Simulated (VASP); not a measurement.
The system is KRe3.

```
K Re
1.0
     0.00000    3.87500    3.87500
     3.87500    0.00000    3.87500
     3.87500    3.87500    0.00000
K Re
1 3
Direct
  0.00000 0.00000 0.00000
  0.50000 0.50000 0.50000
  0.25000 0.25000 0.25000
  0.75000 0.75000 0.75000
```

* Program: VASP 6.6.1
* Task: relaxation of cell and atoms
* Functional: PBE
* Dispersion: D3(BJ)
* Potentials or basis: VASP PAW PBE potentials, release 64 (K_sv, Re)
* Cutoff: 600 eV
* k mesh: 5 × 5 × 5
* Occupations: gaussian, width 0.1 eV
* Spin: no spin polarisation

At the start: pressure -30.2 GPa; volume 29.09 Å³/atom.

Question: Where does the relaxation end?

Answer: Over 7 steps the energy falls by 2028.3 meV/atom and the volume is 16.04 Å³/atom (-44.9 %); space group Fm-3m (No. 225, to 0.1 Å) before and after.

Step by step:
```tsv
step	energy change (eV)	largest force (eV/Å)	pressure (GPa)	volume (Å³)
1	0.0000	0.0000	-30.22	116.37
2	-2.0808	0.0000	144.56	46.27
3	-7.9853	0.0000	-10.50	67.84
4	-8.0943	0.0000	-4.33	65.52
5	-8.1133	0.0000	0.20	64.08
6	-8.1132	0.0000	-0.38	64.26
7	-8.1133	0.0000	0.00	64.14
```

Final structure:
```
CELL_PARAMETERS angstrom
0.00000 3.17713 3.17713
3.17713 0.00000 3.17713
3.17713 3.17713 0.00000
ATOMIC_POSITIONS crystal
K 0.00000 0.00000 0.00000
Re 0.50000 0.50000 0.50000
Re 0.25000 0.25000 0.25000
Re 0.75000 0.75000 0.75000
```

Caveat: the volume moved by over 15 % at a fixed basis, so the end points are rough.

The PBE+D3(BJ) cell relaxation behind this (4 atoms in its input) took 10 min on one MPI rank of Intel Xeon 8259CL. Command: `mpirun -np 1 vasp_std > vasp.out`. The host was shared with other jobs, which can slow a run.
